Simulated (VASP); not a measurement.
CaO: relaxation of cell and atoms with LDA

Crystal: CaO.

```xyz
2
Lattice="0.0000 2.3539 2.3539 2.3539 0.0000 2.3539 2.3539 2.3539 0.0000" Properties=species:S:1:pos:R:3 pbc="T T T"
Ca    0.0000    0.0000    0.0000
O     2.3539    2.3539    2.3539
```

* Program: VASP 6.6.1
* Task: relaxation of cell and atoms
* Functional: LDA
* Potentials or basis: VASP PAW LDA potentials, release 64 (Ca_sv, O)
* Cutoff: 600 eV
* k mesh: 14 × 14 × 14
* Occupations: gaussian, width 0.02 eV
* Spin: no spin polarisation
* Target pressure: 1e-06 GPa
* Dipole correction: no
* Further INCAR settings: ALGO = Normal; EDIFF = 1e-07; IBRION = 2; EDIFFG = -0.004; NSW = 70; ISIF = 3

```yaml
Relaxed_volume: 13.13 Å³/atom
Relaxed_cell: a = 3.336 Å, b = 3.336 Å, c = 3.336 Å, α = 60.00°, β = 60.00°, γ = 60.00°
Space_group_after_relaxing_to_0.1_Å: Fm-3m (No. 225)
Energy_change_on_relaxing_the_run_minimises_the_enthalpy: -0.2 meV/atom
Ionic_steps: 3
Pressure_after_relaxing: 0.0 GPa
Band_gap_on_the_k_mesh: 3.43 eV (least direct gap 3.79 eV)
```

Step by step:
```tsv
step	energy change (eV)	largest force (eV/Å)	pressure (GPa)	volume (Å³)
1	0.0000	0.0000	0.85	26.08
2	-0.0003	0.0000	-0.45	26.35
3	-0.0004	0.0000	0.00	26.25
```

Final structure:
```xyz
2
Lattice="0.0000 2.3590 2.3590 2.3590 0.0000 2.3590 2.3590 2.3590 0.0000" Properties=species:S:1:pos:R:3 pbc="T T T"
Ca    0.0000    0.0000    0.0000
O     2.3590    2.3590    2.3590
```

Levels at points of the mesh, in eV from the valence-band top:
```
           k point  band 5  band 6  band 7  band 8  band 9  band 10  band 11  band 12
(0.00, 0.00, 0.00)  -15.32    0.00    0.00    0.00    5.03     6.24     6.24     6.24
(0.50, 0.00, 0.00)  -13.81   -2.85   -1.35   -1.35    7.21     8.61     8.61     8.74
(0.50, 0.50, 0.00)  -15.07   -1.27   -0.36   -0.36    3.43     8.44     9.19     9.92
```

It took 100 s on 1 thread of Intel(R) Xeon(R) Processor (Emerald Rapids) (shared host), peak memory 0.18 GiB.

Caveat: the cell is relaxed towards a set pressure, so the run minimises the enthalpy, not the energy. A k mesh can miss the band edges.
